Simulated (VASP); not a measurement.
Write the native input for VASP 6.6.1 that does the following.

| Property | Result |
| --- | --- |
| Task | single point |
| Functional | LDA |
| Potentials or basis | VASP PAW LDA potentials, release 64 (Zr_sv, Br) |
| Cutoff | 520 eV |
| k mesh | 10 × 10 × 10 |
| Occupations | fermi-dirac, width 0.02 eV |
| Spin | no spin polarisation |
| Dipole correction | no |
| Further INCAR settings | ALGO = Normal; EDIFF = 1e-07; NBANDS = 27 |

The structure of ZrBr lies in POSCAR:

```
ZrBr
1.0
    1.7631514035      1.0179559374      9.4189686933
   -1.7631514035      1.0179559374      9.4189686933
    0.0000000000     -2.0359118749      9.4189686933
Zr Br
2 2
Direct
    0.2092000000      0.2092000000      0.2092000000
    0.7908000000      0.7908000000      0.7908000000
    0.3917000000      0.3917000000      0.3917000000
    0.6083000000      0.6083000000      0.6083000000
```

The input as run:

INCAR

```
PREC = Accurate
ENCUT = 520
EDIFF = 1E-7
ISMEAR = -1
SIGMA = 0.02
LREAL = F
LASPH = T
NELM = 100
ALGO = Normal
ISIF = 2
LWAVE = F
LCHARG = F
NBANDS = 27
```

KPOINTS

```
Automatic mesh
0
Gamma
  10 10 10
```

Potentials or basis: VASP PAW LDA potentials, release 64 (Zr_sv, Br).

Command:

```bash
$ cat potpaw_LDA.64/Zr_sv/POTCAR potpaw_LDA.64/Br/POTCAR > POTCAR
$ mpirun -np 1 vasp_std > vasp.out
```

It gave:

```
Pressure               : -4.5 GPa
Largest force          : 0.448 eV/Å
Band gap on the k mesh : zero (bands 19 and 20 overlap by 0.26 eV)
```

Caveat: the cell stands under tension.

Wall time 54 min on 1 thread of AMD EPYC 9755 128-Core Processor (shared host), peak memory 0.67 GiB.
